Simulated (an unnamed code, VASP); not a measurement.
**InRu2: VASP beside the unnamed code**

Contents of INCAR:

```
  ALGO = Normal
  EDIFF = 1E-6
  ENCUT = 500
  GGA = PE
  GGA_COMPAT = False
  ISIF = 2
  ISMEAR = 0
  LASPH = True
  LCHARG = False
  LREAL = False
  LWAVE = False
  NBANDS = 50
  NELM = 120
  PREC = Accurate
  SIGMA = 0.2
```

File KPOINTS:

```
k-points
0
Gamma
  8 4 4
```

File POSCAR:

```
InRu2
1.0
    2.8229485169      0.0000000000      0.0000000000
    0.0000000000      5.6458970338      0.0000000000
    0.0000000000      0.0000000000      6.5141289413
In Ru
2 4
Direct
    0.0000000000      0.5000000000      1.0000000000
    0.0000000000      0.0000000000      0.0000000000
    0.5000000000      0.2500000000      0.3272643379
    0.5000000000      0.7500000000      0.3272643379
    0.5000000000      0.2500000000      0.6727356621
    0.5000000000      0.7500000000      0.6727356621
```

Input for the unnamed code:

```yaml
crystal:
  lattice:
    - [2.8229485169, 0.0, 0.0]
    - [0.0, 5.6458970338, 0.0]
    - [0.0, 0.0, 6.5141289413]
  atoms:
    - { symbol: In, position: [0.0, 0.5, 1.0] }
    - { symbol: In, position: [0.0, 0.0, 0.0] }
    - { symbol: Ru, position: [0.5, 0.25, 0.3272643379] }
    - { symbol: Ru, position: [0.5, 0.75, 0.3272643379] }
    - { symbol: Ru, position: [0.5, 0.25, 0.6727356621] }
    - { symbol: Ru, position: [0.5, 0.75, 0.6727356621] }
basis:
  ecutwfc: 420
kpoints:
  mp_grid: { grid: [8, 4, 4] }
hamiltonian:
  xc: pbe
scf:
  occupations: { method: gaussian, width: 0.2 }
  lower_state_search: "off"
output:
  forces: true
  stress: true
  eigenvalues: true
```

Alike in both runs: task single point; functional PBE; k mesh 8 × 4 × 4; occupations gaussian, width 0.2 eV; no spin polarisation.

|  | VASP | unnamed code |
| --- | --- | --- |
| version | VASP 6.6.1 | unnamed code |
| potentials or method | VASP PAW PBE potentials, release 64 (In_d, Ru_pv) | scalar-relativistic, plane waves, PAW |
| plane-wave cutoff (eV) | 500 | 420 |
| valence electrons in the cell | 82 | 90 |

VASP gave:

| Item | Value |
| --- | --- |
| gap on the k mesh at the Fermi level (eV) | none |
| pressure (GPa) | 0.2 |
| traceless stress, the component that is largest in VASP (GPa) | 0.95 |
| rms of the force components (eV/Å) | 0.112 |

**Question.** Which values does the unnamed code return?

**Answer.** gap on the k mesh at the Fermi level (eV): none; pressure (GPa): 0.1; traceless stress, the component that is largest in VASP (GPa): 0.52; rms of the force components (eV/Å): 0.072.

Atom by atom the forces differ by 0.041 eV/Å (rms over components). A gap of «none» marks a metal or a gap that the smearing closes. VASP's potentials hold 82 valence electrons a cell and the unnamed code's 90, so a difference there can come from the potentials and not from the codes.

Time and hardware:

|  | VASP | unnamed code |
| --- | --- | --- |
| wall time | not given | 9.7 s |
| run on | 1 core | 1 thread |
| processor | Intel Xeon Platinum 8259CL (Skylake/Cascade Lake) | Intel Xeon Platinum 8581C (Emerald Rapids) |
| launch command | `mpirun -np 1 vasp_std > vasp.out` | `dft run input.yaml --threads 1 --pin off --max-ram 2560MiB --backend cpu --events-out ev --progress --plain --runs-dir out` |

Each time is that of a single run on a host shared with other jobs, which can slow it. A time includes anything else that the run computed. The unnamed code was a development build. These times show the scale of the cost.
